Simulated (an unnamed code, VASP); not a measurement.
**Mo3HS6 in VASP and in the unnamed code**

Contents of INCAR:

```
ALGO = Normal
DIPOL = 0.5 0.5 0.492
EDIFF = 1E-6
ENCUT = 400
GGA = PS
GGA_COMPAT = False
IDIPOL = 3
ISIF = 2
ISMEAR = 0
LASPH = True
LCHARG = False
LDIPOL = True
LREAL = False
LWAVE = False
NBANDS = 50
NELM = 120
NELMDL = -8
PREC = Accurate
SIGMA = 0.1
```

The input KPOINTS:

```
k-points
0
Gamma
  10 5 1
```

The input POSCAR:

```
Mo3HS6
1.0
    3.1204068985      0.0000000000      0.0000000000
   -1.5602034492      6.1523257957      0.0000000000
    0.0000000000      0.0000000000     25.6597815141
S Mo H
6 3 1
Direct
    0.8927216587      0.7854433174      0.3312576919
    0.1715891272      0.3431782543      0.3824398182
    0.4248770516      0.8497541032      0.4354374436
    0.7047428115      0.4094654124      0.4861970894
    0.9628665561      0.9257405526      0.5411345583
    0.1730160878      0.3460381128      0.6172031673
    0.5321553930      0.0643107859      0.3568487551
    0.0634283179      0.1268429315      0.4560351157
    0.6028601598      0.2057221030      0.5588565878
    0.3396827545      1.1793714461      0.7560870746
```

Input for the unnamed code:

```yaml
crystal:
  lattice:
    - [3.1204068985, 0.0, 0.0]
    - [-1.5602034492, 6.1523257957, 0.0]
    - [0.0, 0.0, 25.6597815141]
  atoms:
    - { symbol: S, position: [0.8927216587, 0.7854433174, 0.3312576919] }
    - { symbol: Mo, position: [0.532155393, 0.0643107859, 0.3568487551] }
    - { symbol: S, position: [0.1715891272, 0.3431782543, 0.3824398182] }
    - { symbol: S, position: [0.4248770516, 0.8497541032, 0.4354374436] }
    - { symbol: Mo, position: [0.0634283179, 0.1268429315, 0.4560351157] }
    - { symbol: S, position: [0.7047428115, 0.4094654124, 0.4861970894] }
    - { symbol: S, position: [0.9628665561, 0.9257405526, 0.5411345583] }
    - { symbol: Mo, position: [0.6028601598, 0.205722103, 0.5588565878] }
    - { symbol: S, position: [0.1730160878, 0.3460381128, 0.6172031673] }
    - { symbol: H, position: [0.3396827545, 1.1793714461, 0.7560870746] }
basis:
  ecutwfc: 420
kpoints:
  mp_grid: { grid: [10, 5, 1] }
hamiltonian:
  xc: pbesol
scf:
  occupations: { method: gaussian, width: 0.1 }
output:
  forces: true
  stress: true
  eigenvalues: true
  write_density: true
  write_potential: true
  elf: true
  volumetric_format: npy
efield:
  axis: 3
  dipole_correction: true
  ramp_width: 0.04
```

Alike in both runs: task single point; functional PBEsol; k mesh 10 × 5 × 1; occupations gaussian, width 0.1 eV; no spin polarisation.

```csv
,VASP,unnamed code
version,VASP 6.6.1,unnamed code
potentials or method,"VASP PAW PBE potentials, release 64 (S, Mo_sv, H)","scalar-relativistic, plane waves, PAW"
plane-wave cutoff (eV),400,420
valence electrons in the cell,79,79
```

|  | VASP | unnamed code | unnamed code less VASP |
| --- | --- | --- | --- |
| gap on the k mesh at the Fermi level (eV) | none | none | - |
| rms of the force components (eV/Å) | 0.865 | 0.864 | -0.0010 |

VASP's potentials were made for PBE, not for PBEsol. A gap of «none» marks a metal or a gap that the smearing closes. The functional is the same, so the differences come from potentials, cutoffs and numerics. The unnamed code's warnings: xc potential rough in thin density.

Cost of the runs:

- unnamed code: 19 s of wall time on 4 threads of an Intel Xeon Platinum 8259CL (Skylake/Cascade Lake), started by `dft run input.yaml --threads 4 --pin off --max-ram 10240MiB --backend cpu --events-out ev --progress --plain --runs-dir out`.

Each run was timed once on a host shared with other jobs, which can slow it. A time includes anything else that the run computed. The unnamed code was a development build. These times show the scale of the cost.
